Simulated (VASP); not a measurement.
SiC: relaxation of cell and atoms with LDA

SiC:

```xyz
4
Lattice="3.0760 0.0000 0.0000 -1.5380 2.6639 0.0000 0.0000 0.0000 5.0480" Properties=species:S:1:pos:R:3 pbc="T T T"
Si    0.0000    1.7759    0.0000
Si    1.5380    0.8880    2.5240
C     0.0000    1.7759    1.9435
C     1.5380    0.8880    4.4675
```

```yaml
Program: VASP 6.6.1
Task: relaxation of cell and atoms
Functional: LDA
Potentials_or_basis: VASP PAW LDA potentials, release 64 (Si, C)
Cutoff: 600 eV
k_mesh: 6 × 6 × 4
Occupations: gaussian, width 0.01 eV
Spin: no spin polarisation
Dipole_correction: no
Further_INCAR_settings: ALGO = Normal; EDIFF = 1e-07; IBRION = 2; EDIFFG = -0.01; NSW = 60; ISIF = 3
```

```yaml
Relaxed_volume: 10.16 Å³/atom
Relaxed_cell: a = 3.059 Å, b = 3.059 Å, c = 5.018 Å, α = 90.00°, β = 90.00°, γ = 120.00°
Space_group_after_relaxing_to_0.1_Å: P6_3mc (No. 186)
Energy_gained_by_relaxing: 11.0 meV/atom
Ionic_steps: 7
Pressure_after_relaxing: -0.2 GPa
Band_gap_on_the_k_mesh: 2.12 eV (least direct gap 3.90 eV)
```

Step by step:
```tsv
step	energy change (eV)	largest force (eV/Å)	pressure (GPa)	volume (Å³)
1	0.0000	0.7268	-3.74	41.36
2	-0.0068	0.6653	4.26	39.93
3	-0.0413	0.0781	0.19	40.58
4	-0.0413	0.0626	0.28	40.57
5	-0.0438	0.0129	0.16	40.59
6	-0.0439	0.0025	0.18	40.59
7	-0.0439	0.0020	-0.15	40.65
```

Final structure:
```
Si C
1.0
     3.05851    0.00000    0.00000
    -1.52925    2.64874    0.00000
     0.00000    0.00000    5.01757
Si C
2 2
Cartesian
  0.0000 1.7658 0.0227
  1.5293 0.8829 2.5315
  0.0000 1.7658 1.9091
  1.5293 0.8829 4.4179
```

Levels at points of the mesh, in eV from the valence-band top:
```csv
k point,band 5,band 6,band 7,band 8,band 9,band 10,band 11,band 12
"(0.00, 0.00, 0.00)",-1.33,-0.11,0.00,0.00,4.90,6.41,6.65,6.65
"(0.50, 0.00, 0.00)",-5.50,-3.36,-3.36,-1.20,2.70,4.16,6.94,7.11
"(0.00, 0.00, 0.50)",-0.72,-0.72,-0.72,-0.72,5.98,5.98,7.34,7.34
"(0.50, 0.00, 0.50)",-2.47,-2.47,-2.34,-2.34,3.25,3.25,5.23,5.23
```

Wall time 78 s on 1 thread of Intel Xeon 8259CL, on a shared host, peak memory 0.15 GiB.

A k mesh can miss the band edges. LDA usually gives volumes a few per cent too small.
